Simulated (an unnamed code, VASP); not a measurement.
**One calculation of MgSe, two programs**

```
CELL_PARAMETERS angstrom
0.00000 2.96893 2.96893
2.96893 0.00000 2.96893
2.96893 2.96893 0.00000
ATOMIC_POSITIONS crystal
Mg 0.00000 0.00000 0.00000
Se 0.25000 0.25000 0.25000
```

Alike in both runs: task single point; functional PBE; k mesh 5 × 5 × 5; no spin polarisation.

|  | VASP | unnamed code |
| --- | --- | --- |
| version | VASP 6.6.1 | unnamed code |
| potentials or method | VASP PAW PBE potentials, release 64 (Mg, Se), cutoff 600 eV | plane waves, PAW |
| occupations | gaussian, width 0.01 eV | fixed |
| valence electrons in the cell | 8 | 26 |

|  | VASP | unnamed code | unnamed code less VASP |
| --- | --- | --- | --- |
| pressure (GPa) | 1.4 | 1.4 | +0.04 |

VASP's potentials hold 8 valence electrons a cell and the unnamed code's 26, so a difference there can come from the potentials and not from the codes.
